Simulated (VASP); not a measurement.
A run of VASP 6.6.1:

The input INCAR:

```
SYSTEM = HfBi3O
PREC = Accurate
ENCUT = 600
EDIFF = 1E-6
ISMEAR = 0
SIGMA = 0.1
LREAL = .False.
LASPH = .True.
NELM = 80
ALGO = Normal
ISIF = 3
LWAVE = .False.
LCHARG = .False.
GGA = PE
IBRION = 2
NSW = 90
EDIFFG = -0.04
```

File KPOINTS:

```
Automatic mesh
0
Gamma
  6 6 4
  0 0 0
```

File POSCAR:

```
HfBi3O
1.0
    4.6761826400      0.0000000000      0.0000000000
   -2.3380913200      4.0496929600      0.0000000000
    0.0000000000      0.0000000000      7.0916685800
Hf Bi O
1 3 1
Direct
    0.0000000000      0.0000000000      0.0000000000
    0.5000000000      0.0000000000      0.5000000000
    0.0000000000      0.5000000000      0.5000000000
    0.5000000000      0.5000000000      0.5000000000
    0.0000000000      0.0000000000      0.5000000000
```

Potentials or basis: VASP PAW PBE potentials, release 64 (Hf_pv, Bi_d, O).

Run with:

```sh
$ cat potpaw_PBE.64/Hf_pv/POTCAR potpaw_PBE.64/Bi_d/POTCAR potpaw_PBE.64/O/POTCAR > POTCAR
$ mpirun -np 1 vasp_std > vasp.out
```

Hardware: 1 thread of Intel(R) Xeon(R) Platinum 8488C (Sapphire Rapids), with other jobs on the host.

**Question.** Estimate the wall time of this run.

**Answer.** Run time: 47 min on 1 thread of Intel(R) Xeon(R) Platinum 8488C (Sapphire Rapids), with other jobs on the host, peak memory 0.4 GiB. Counts: scf iterations 277, k points 21, ion steps 20.
